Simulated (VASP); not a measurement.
# SrO (P2_1) in VASP: notebook, part 2 of 2

VASP 6.6.1. Earlier steps stand in the parts before.

## Step 4: Single point, LDA (strain +0.0050 x Voigt [0, 0, 0, 0, 0, 1])

Input file INCAR:

```
SYSTEM = SrO
ALGO = Normal
EDIFF = 1E-7
ENCUT = 520
ISIF = 2
ISMEAR = 0
LASPH = .True.
LCHARG = .True.
LELF = .True.
LREAL = .False.
LVHAR = .True.
LWAVE = .False.
NBANDS = 24
NELM = 80
PREC = Accurate
SIGMA = 0.05
```

Input file KPOINTS:

```
k-points
0
Gamma
  9 9 6
  0 0 0
```

Input file POSCAR:

```
SrO
1.0
    4.2754662656      0.0106886657      0.0000000000
   -2.1284764768      3.6973180662      0.0000000000
    0.0000000000      0.0000000000      5.1555949900
Sr O
2 2
Direct
    0.3333333333      0.6666666667      0.9381277000
    0.6666666667      0.3333333333      0.4381277000
    0.3333333333      0.6666666667      0.4368723000
    0.6666666667      0.3333333333      0.9368723000
```

Potentials or basis: VASP PAW LDA potentials, release 64 (Sr_sv, O).

Run with:

```console
$ cat potpaw_LDA.64/Sr_sv/POTCAR potpaw_LDA.64/O/POTCAR > POTCAR
$ mpirun -np 1 vasp_std > vasp.out
```

OUTCAR:

```text
SYSTEM = SrO
   EDIFF = 1E-7
   ENCUT = 520
   ISIF = 2
   ISMEAR = 0
   LASPH = .True.
   LREAL = .False.
   NELM = 80
   PREC = Accurate

 ion  position               nearest neighbor table
   1  0.333  0.667  0.938-   4 2.46   4 2.47   4 2.47   3 2.57   3 2.58   2 3.57   2 3.57   2 3.57
                             2 3.57   2 3.57   2 3.57
   2  0.667  0.333  0.438-   3 2.46   3 2.47   3 2.47   4 2.57   4 2.58   1 3.57   1 3.57   1 3.57
                             1 3.57   1 3.57   1 3.57
   3  0.333  0.667  0.437-   2 2.46   2 2.47   2 2.47   1 2.57   1 2.58
   4  0.667  0.333  0.937-   1 2.46   1 2.47   1 2.47   2 2.57   2 2.58

  Warning from LATTYP: Monoclinic adjustment (A1->A3, A2->A1, A3->A2)!
  LATTYP: Found a simple monoclinic cell.
 ALAT       =     4.2662129571
 B/A-ratio  =     1.2084710824
 C/A-ratio  =     1.0021721066
 COS(beta)  =    -0.4967465479

  Lattice vectors:

 A1 = (  -2.1284764768,   3.6973180662,   0.0000000000)
 A2 = (   0.0000000000,   0.0000000000,   5.1555949900)
 A3 = (   4.2754662656,   0.0106886657,   0.0000000000)

Analysis of symmetry for initial positions (statically):
=====================================================================
 Subroutine PRICEL returns:
 Original cell was already a primitive cell.
[... 179 lines left out ...]
 cond. band min:       2.8663694027   @ k =   0.0000   0.0000   0.0000
 fundamental gap:      2.4475719166
 Fermi energy:         0.6388711558

 k-point     1 :       0.0000    0.0000    0.0000
  band No.  band energies     occupation
      1     -31.7029      2.00000
      2     -31.5302      2.00000
      3     -14.3710      2.00000
      4     -14.2778      2.00000
      5     -14.2670      2.00000
      6     -13.9501      2.00000
[... 637 lines left out ...]
     23       8.5997      0.00000
     24       9.1152      0.00000

 [... further k-points ...]

------------------------ aborting loop because EDIFF is reached ----------------------------------------

  FORCE on cell =-STRESS in cart. coord.  units (eV):
  Direction    XX          YY          ZZ          XY          YZ          ZX
  --------------------------------------------------------------------------------------
  -------------------------------------------------------------------------------------
  Total       -1.9217681     -1.9224366     -2.1902412     -0.0756673      0.0000000      0.0000000
  in kB      -37.7257496    -37.7388729    -42.9960781     -1.4854052      0.0000000      0.0000000
  external PRESSURE =     -39.4869002 kB  Pullay stress =       0.0000000 kB

 VOLUME and BASIS-vectors are now :
 -----------------------------------------------------------------------------
  energy-cutoff  :      520.00
  volume of cell :       81.62
      direct lattice vectors                 reciprocal lattice vectors
     4.275466266  0.010688666  0.000000000     0.233556483  0.134454075  0.000000000
    -2.128476477  3.697318066  0.000000000    -0.000675194  0.270077620  0.000000000
     0.000000000  0.000000000  5.155594990     0.000000000  0.000000000  0.193964034

 POSITION                                       TOTAL-FORCE (eV/Angst)
 -----------------------------------------------------------------------------------
      0.00617      2.46844      4.83661        -0.026230      0.000217     -0.011536
      2.14082      1.23957      2.25881         0.026230     -0.000217     -0.011536
      0.00617      2.46844      2.25234        -0.016274      0.000202      0.011536
      2.14082      1.23957      4.83013         0.016274     -0.000202      0.011536
 -----------------------------------------------------------------------------------
    total drift:                               -0.000000     -0.000000      0.000391

  FREE ENERGIE OF THE ION-ELECTRON SYSTEM (eV)
  ---------------------------------------------------
  free  energy   TOTEN  =       -26.3468602861 eV

  energy  without entropy=      -26.3468602861  energy(sigma->0) =      -26.34686029
```

Wall time 2 min (1 thread of Intel Xeon 6975P-C (Granite Rapids), shared host); peak memory 0.36 GiB.

Results:

```yaml
Free_energy: -26.3469 eV
Pressure: -3.9 GPa
Largest_force: 0.029 eV/Å
Band_gap_on_the_k_mesh: 2.45 eV
```

Forces in eV/Å, atoms in the order of the input:
```
Sr  -0.026  0.000 -0.012
Sr   0.026  0.000 -0.012
O   -0.016  0.000  0.012
O    0.016  0.000  0.012
```

Levels at points of the mesh, in eV from the valence-band top:
| k point | band 13 | band 14 | band 15 | band 16 | band 17 | band 18 | band 19 | band 20 |
| --- | --- | --- | --- | --- | --- | --- | --- | --- |
| (0.00, 0.00, 0.00) | -0.90 | -0.89 | -0.33 | 0.00 | 2.45 | 5.99 | 6.00 | 7.01 |
| (0.00, 0.00, 0.50) | -1.11 | -1.11 | -1.10 | -1.10 | 4.16 | 4.16 | 7.75 | 7.75 |

Caveat: the cell differs from its parent crystal (strain +0.0050 x Voigt [0, 0, 0, 0, 0, 1]); the cell stands under tension. A k mesh can miss the band edges.

## Step 5: Summary

| cell | gap on the mesh (eV) | pressure (GPa) | largest force (eV/Å) |
| --- | --- | --- | --- |
| a = 4.276, b = 4.248, c = 5.156 Å, angles 90.0, 90.0, 119.4°, 4 atoms | 2.45 | -4.0 | 0.08 |
| a = 4.276, b = 4.294, c = 5.156 Å, angles 90.0, 90.0, 120.4°, 4 atoms | 2.45 | -4.0 | 0.05 |
| a = 4.275, b = 4.266, c = 5.156 Å, angles 90.0, 90.0, 119.8°, 4 atoms | 2.45 | -3.9 | 0.03 |

Alike in all rows: task single point; level LDA; potentials or basis VASP PAW LDA potentials, release 64 (Sr_sv, O); no spin polarisation; k mesh 9 × 9 × 6; cutoff (eV) 520; smearing gaussian 0.05 eV.

Caveats: the cell stands under tension.

Total energies depend on the potentials used, so only differences within one code and one set of settings carry meaning.
